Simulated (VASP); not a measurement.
# Fe (P6_3/mmc) in VASP: single point with PBE-based screened hybrid with 25 % exact exchange

Aim: the single point of Fe with PBE-based screened hybrid with 25 % exact exchange.

Program: VASP 6.6.1. These are calculated values, not measurements. Logs are shortened: lines on timing, memory, paths and dates and some standing lists are left out, and cuts for length are marked.

## 1. The cell of the first run

It takes space group P6_3/mmc (No. 194, hexagonal). Conventional cell: a = 2.450 Å, b = 2.450 Å, c = 3.867 Å, α = 90.00°, β = 90.00°, γ = 120.00°. Fe (site symmetry -6m2) has 12 Fe at 2.40 to 2.45 Å within 3.2 Å.

This isn't the form of Fe at room conditions, which is bcc.

## 2. Single point, PBE-based screened hybrid with 25 % exact exchange, collinear spin, ferromagnetic start

File POSCAR:

```
Fe
1.0
    2.4502783040      0.0000000000      0.0000000000
   -1.2251391521      2.1220032576      0.0000000000
    0.0000000000      0.0000000000      3.8673784861
Fe
2
Direct
    0.6666666667      0.3333333333      0.7500000000
    0.3333333333      0.6666666667      0.2500000000
```

File INCAR.step1:

```
SYSTEM = Fe
  PREC = Accurate
  ENCUT = 450
  EDIFF = 1E-5
  ISMEAR = -1
  SIGMA = 0.05
  LREAL = .False.
  LASPH = .True.
  NELM = 200
  ALGO = Normal
  ISIF = 2
  LWAVE = .True.
  LCHARG = .False.
  ISPIN = 2
  MAGMOM = 3 3
  LORBIT = 11
  LMAXMIX = 4
  GGA = PE
  NBANDS = 19
  GGA_COMPAT = .False.
  KPAR = 8
```

File INCAR.step2:

```
SYSTEM = Fe
  PREC = Accurate
  ENCUT = 450
  EDIFF = 1E-6
  ISMEAR = -1
  SIGMA = 0.05
  LREAL = .False.
  LASPH = .True.
  NELM = 200
  ALGO = Normal
  ISIF = 2
  LWAVE = .False.
  LCHARG = .False.
  ISPIN = 2
  MAGMOM = 3 3
  LORBIT = 11
  LMAXMIX = 4
  GGA = PE
  LHFCALC = .True.
  AEXX = 0.25
  HFSCREEN = 0.3
  PRECFOCK = Normal
  ISTART = 1
  NBANDS = 19
  GGA_COMPAT = .False.
  KPAR = 8
```

File KPOINTS:

```
regular mesh
0
Gamma
  6 6 4
  0 0 0
```

Potentials or basis: VASP PAW PBE potentials, release 64 (Fe).

Started as:

```
> cat potpaw_PBE.64/Fe/POTCAR > POTCAR
> cp INCAR.step1 INCAR
> mpirun -np 8 vasp_std > vasp.out
> cp INCAR.step2 INCAR
> mpirun -np 8 vasp_std > vasp.out
```

OUTCAR:

```text
SYSTEM = Fe
   PREC = Accurate
   ENCUT = 450
   EDIFF = 1E-6
   ISMEAR = -1
   LREAL = .False.
   LASPH = .True.
   NELM = 200
   ISIF = 2
   ISPIN = 2
   LORBIT = 11
   GGA = PE
   LHFCALC = .True.
   AEXX = 0.25
   HFSCREEN = 0.3
   PRECFOCK = Normal
   ISTART = 1

 ion  position               nearest neighbor table
   1  0.667  0.333  0.750-   2 2.40   2 2.40   2 2.40   2 2.40   2 2.40   2 2.40
   2  0.333  0.667  0.250-   1 2.40   1 2.40   1 2.40   1 2.40   1 2.40   1 2.40

  LATTYP: Found a hexagonal cell.
 ALAT       =     2.4502783040
 C/A-ratio  =     1.5783425417

  Lattice vectors:

 A1 = (   2.4502783040,   0.0000000000,   0.0000000000)
 A2 = (  -1.2251391521,   2.1220032576,   0.0000000000)
 A3 = (   0.0000000000,   0.0000000000,   3.8673784861)

Analysis of symmetry for initial positions (statically):
=====================================================================
 Subroutine PRICEL returns:
 Original cell was already a primitive cell.

 Routine SETGRP: Setting up the symmetry group for a
 hexagonal supercell.

 Subroutine GETGRP returns: Found 24 space group operations
 (whereof 12 operations were pure point group operations)
 out of a pool of 24 trial point group operations.

The static configuration has the point symmetry D_3d.
 The point group associated with its full space group is D_6h.

Analysis of symmetry for dynamics (positions and initial velocities):
=====================================================================
 Subroutine PRICEL returns:
 Original cell was already a primitive cell.

 Routine SETGRP: Setting up the symmetry group for a
 hexagonal supercell.

 Subroutine GETGRP returns: Found 24 space group operations
 (whereof 12 operations were pure point group operations)
 out of a pool of 24 trial point group operations.

The dynamic configuration has the point symmetry D_3d.
 The point group associated with its full space group is D_6h.

Analysis of structural, dynamic, and magnetic symmetry:
=====================================================================
 Subroutine PRICEL returns:
 Original cell was already a primitive cell.

 Routine SETGRP: Setting up the symmetry group for a
 hexagonal supercell.

 Subroutine GETGRP returns: Found 24 space group operations
 (whereof 12 operations were pure point group operations)
 out of a pool of 24 trial point group operations.

The overall configuration has the point symmetry D_3d.
 The point group associated with its full space group is D_6h.

 Subroutine INISYM returns: Found 24 space group operations
 (whereof 12 operations are pure point group operations),
 and found     1 'primitive' translations

----------------------------------------------------------------------------------------

                                     Primitive cell

  volume of cell :      20.1084

  direct lattice vectors                    reciprocal lattice vectors
     2.450278304  0.000000000  0.000000000     0.408116906  0.235626405  0.000000000
    -1.225139152  2.122003258  0.000000000     0.000000000  0.471252811  0.000000000
     0.000000000  0.000000000  3.867378486     0.000000000  0.000000000  0.258573089

  length of vectors
     2.450278304  2.450278304  3.867378486     0.471252811  0.471252811  0.258573089

  position of ions in fractional coordinates (direct lattice)
     0.666666667  0.333333333  0.750000000
     0.333333333  0.666666667  0.250000000

  ion indices of the primitive-cell ions
   primitive index   ion index
                 1           1
                 2           2

----------------------------------------------------------------------------------------

 KPOINTS: regular mesh

Automatic generation of k-mesh.
 Grid dimensions read from file:
 generate k-points for:    6    6    4

 Generating k-lattice:

  Cartesian coordinates                     Fractional coordinates (reciprocal lattice)
     0.068019484  0.039271068  0.000000000     0.166666667 -0.000000000  0.000000000
     0.000000000  0.078542135  0.000000000     0.000000000  0.166666667  0.000000000
     0.000000000  0.000000000  0.064643272     0.000000000  0.000000000  0.250000000

  Length of vectors
     0.078542135  0.078542135  0.064643272

  Shift w.r.t. Gamma in fractional coordinates (k-lattice)
     0.000000000  0.000000000  0.000000000

 Subroutine IBZKPT returns following result:
 ===========================================

 Found     21 irreducible k-points:

 Following reciprocal coordinates:
            Coordinates               Weight
  0.000000  0.000000  0.000000      1.000000
  0.166667 -0.000000  0.000000      6.000000
  0.333333  0.000000  0.000000      6.000000
  0.500000 -0.000000  0.000000      3.000000
  0.166667  0.166667  0.000000      6.000000
  0.333333  0.166667  0.000000     12.000000
[... 13 lines left out ...]
  0.333333  0.166667  0.500000     12.000000
  0.333333  0.333333  0.500000      2.000000
   k-points           NKPTS =     21   k-points in BZ     NKDIM =    144   number of bands    NBANDS=     19
   number of dos      NEDOS =    301   number of ions     NIONS =      2
   total plane-waves  NPLWV =   9072
   dimension x,y,z NGX =    18 NGY =   18 NGZ =   28
   dimension x,y,z NGXF=    36 NGYF=   36 NGZF=   56
   ions per type =               2
   NGX,Y,Z   is equivalent  to a cutoff of  12.21, 12.21, 12.04 a.u.
   NGXF,Y,Z  is equivalent  to a cutoff of  24.43, 24.43, 24.07 a.u.
 SYSTEM =  Fe
   PREC   = accura    normal or accurate (medium, high low for compatibility)
   ISTART =      1    job   : 0-new  1-cont  2-samecut
   ICHARG =      0    charge: 1-file 2-atom 10-const
   ISPIN  =      2    spin polarized calculation?
   LNONCOLLINEAR =      F non collinear calculations
   LSORBIT =      F    spin-orbit coupling
   LASPH  =      T    aspherical Exc in radial PAW
   ENCUT  =  450.0 eV  33.07 Ry    5.75 a.u.   4.24  4.24  6.69*2*pi/ulx,y,z
   NELM   =    200;   NELMIN=  2; NELMDL=  0     # of ELM steps
   EDIFF  = 0.1E-05   stopping-criterion for ELM
   LREAL  =      F    real-space projection
   EDIFFG = 0.1E-04   stopping-criterion for IOM
   NSW    =      0    number of steps for IOM
   IBRION =     -1    ionic relax: 0-MD 1-quasi-New 2-CG
   NFREE  =      0    steps in history (QN), initial steepest desc. (CG)
   ISIF   =      2    stress and relaxation
   ISYM   =      3    0-nonsym 1-usesym 2-fastsym
   POTIM  = 0.5000    time-step for ionic-motion
   TEBEG  =    0.0;   TEEND  =   0.0 temperature during run
   PSTRESS=    0.0 pullay stress
   NELECT =      16.0000    total number of electrons
   NUPDOWN=      -1.0000    fix difference up-down
   EMIN   =  10.00;   EMAX   =-10.00  energy-range for DOS
   EFERMI =   0.00;   METHOD = LEGACY
   ISMEAR =    -1;   SIGMA  =   0.05  broadening in eV -4-tet -1-fermi 0-gaus
   EFERMI_NEDOS =   21; number of points for ismear=-14 and -15
   IALGO  =     38    algorithm
   IMIX   =      1    mixing-type and parameters
     AMIX     =   0.40;   BMIX     =  1.00
     AMIX_MAG =   1.60;   BMIX_MAG =  1.00
  volume/ion in A,a.u.               =      10.05        67.85
  Fermi-wavevector in a.u.,A,eV,Ry     =   1.517011  2.866735 31.311399  2.301323
  Thomas-Fermi vector in A             =   2.626324
   LORBIT       =     11    0 simple, 1 ext, 2 COOP (PROOUT), +10 PAW based schemes
   GGA     = PE    functional components
   LHFCALC =     T    Hartree Fock is set to
   PRECFOCK=normal    Normal, Fast or Accurate (Low or Medium for compatibility)
   ENCUT4O =  -1.0   cutoff for four orbital integrals eV
   NKREDX  =     1    reduce k-point grid by
   NKREDY  =     1    reduce k-point grid by
   NKREDZ  =     1    reduce k-point grid by
   AEXX    =    0.2500 exact exchange contribution
   HFSCREEN=    0.3000 screening length (either q_TF or 0.3 A-1)
   HFSCREENC=   0.3000 screening length for correlation (either q_TF or 0.3 A-1)
   ENCUTFOCK=  -1.0 apply spherical cutoff to Coloumb kernel
   IVDW    =     0    specifies the selected vdW correction
   LEPSILON=     F    determine dielectric tensor
   LRPA    =     F    only Hartree local field effects (RPA)
 spin polarized calculation
  energy-cutoff  :      450.00
  volume of cell :       20.11
 maximum number of plane-waves:       448
 NGX is ok and might be reduce to    18

 number of electron      16.0000001 magnetization       5.3737736

 Free energy of the ion-electron system (eV)
  ---------------------------------------------------
  ext. energy  EPLUGINS =         0.00000000
  ---------------------------------------------------
  free energy    TOTEN  =       -21.11308330 eV

  energy without entropy =      -21.10546223  energy(sigma->0) =      -21.10927277

 E-fermi :   7.7988     XC(G=0): -11.3483

 val. band max:        7.7284649719   @ k =   0.3333   0.0000   0.0000
 cond. band min:       7.7993942777   @ k =   0.1667   0.1667   0.2500
 fundamental gap:      0.0709293057
 Fermi energy:         7.7988108033

 spin component 1

 k-point     1 :       0.0000    0.0000    0.0000
  band No.  band energies     occupation
      1      -2.9725      1.00000
      2      -0.0268      1.00000
      3       2.4662      1.00000
      4       2.4662      1.00000
      5       2.9145      1.00000
      6       2.9145      1.00000
[... 11 lines left out ...]
     18      35.0252      0.00000
     19      35.3743      0.00000

 k-point     2 :       0.1667   -0.0000    0.0000
  band No.  band energies     occupation
      1      -1.8674      1.00000
      2       0.4882      1.00000
      3       1.9269      1.00000
      4       2.4696      1.00000
      5       2.7469      1.00000
      6       2.9150      1.00000
[... 410 lines left out ...]
 k-point    21 :       0.3333    0.3333    0.5000
  band No.  band energies     occupation
      1       1.1090      1.00000
      2       1.1090      1.00000
      3       1.2992      1.00000
      4       1.2992      1.00000
      5       2.3892      1.00000
      6       2.3892      1.00000
[... 11 lines left out ...]
     18      33.3450      0.00000
     19      33.7505      0.00000
 Fermi energy:         7.7988108033

 spin component 2

 k-point     1 :       0.0000    0.0000    0.0000
  band No.  band energies     occupation
      1      -3.2373      1.00000
      2       2.1773      1.00000
      3       7.2265      0.99999
      4       7.2484      0.99998
      5       8.0374      0.00839
      6       8.0374      0.00839
[... 11 lines left out ...]
     18      35.4786      0.00000
     19      36.4736      0.00000

 k-point     2 :       0.1667   -0.0000    0.0000
  band No.  band energies     occupation
      1      -2.1072      1.00000
      2       2.9411      1.00000
      3       6.0832      1.00000
      4       6.5228      1.00000
      5       8.1335      0.00124
      6       8.5795      0.00000
[... 410 lines left out ...]
 k-point    21 :       0.3333    0.3333    0.5000
  band No.  band energies     occupation
      1       4.7946      1.00000
      2       4.7946      1.00000
      3       5.1338      1.00000
      4       5.1338      1.00000
      5       5.9615      1.00000
      6       5.9615      1.00000
[... 11 lines left out ...]
     18      33.8631      0.00000
     19      34.2375      0.00000

------------------------ aborting loop because EDIFF is reached ----------------------------------------

  FORCE on cell =-STRESS in cart. coord.  units (eV):
  Direction    XX          YY          ZZ          XY          YZ          ZX
  --------------------------------------------------------------------------------------
  -------------------------------------------------------------------------------------
  Total        5.0970518      5.0970518     10.5983812     -0.0000000      0.0000000      0.0000000
  in kB      406.1173048    406.1173048    844.4461899     -0.0000000      0.0000000      0.0000000
  external PRESSURE =     552.2269331 kB  Pullay stress =       0.0000000 kB

 VOLUME and BASIS-vectors are now :
 -----------------------------------------------------------------------------
  energy-cutoff  :      450.00
  volume of cell :       20.11
      direct lattice vectors                 reciprocal lattice vectors
     2.450278304  0.000000000  0.000000000     0.408116906  0.235626405  0.000000000
    -1.225139152  2.122003258  0.000000000     0.000000000  0.471252811  0.000000000
     0.000000000  0.000000000  3.867378486     0.000000000  0.000000000  0.258573089

 POSITION                                       TOTAL-FORCE (eV/Angst)
 -----------------------------------------------------------------------------------
      1.22514      0.70733      2.90053        -0.000000      0.000000     -0.000000
     -0.00000      1.41467      0.96684         0.000000     -0.000000      0.000000
 -----------------------------------------------------------------------------------
    total drift:                                0.000000     -0.000000      0.000000

  FREE ENERGIE OF THE ION-ELECTRON SYSTEM (eV)
  ---------------------------------------------------
  free  energy   TOTEN  =       -21.1130833026 eV

  energy  without entropy=      -21.1054622301  energy(sigma->0) =      -21.10927277

 total charge

# of ion       s       p       d       tot
------------------------------------------
    1        0.572   0.675   6.363   7.610
    2        0.572   0.675   6.363   7.610
--------------------------------------------------
tot          1.145   1.351  12.726  15.221

 magnetization (x)

# of ion       s       p       d       tot
------------------------------------------
    1       -0.043  -0.134   2.836   2.659
    2       -0.043  -0.134   2.836   2.659
--------------------------------------------------
tot         -0.086  -0.268   5.672   5.318
```

It took 27 min on 8 MPI ranks of Intel Xeon Platinum 8259CL at 2.50GHz (Skylake/Cascade Lake), shared host; peak memory 0.23 GiB.

What came out:

* Free energy: -21.1131 eV
* Pressure: 55.2 GPa
* Net moment: 5.37 μB per cell
* Site moments: Fe +2.66 μB
* Valence electrons inside the program's atomic spheres: Fe 7.61

Caveat: the k points lie up to 0.49 Å⁻¹ apart; the PAW data sets were made with another functional, which shifts forces and pressure a little.
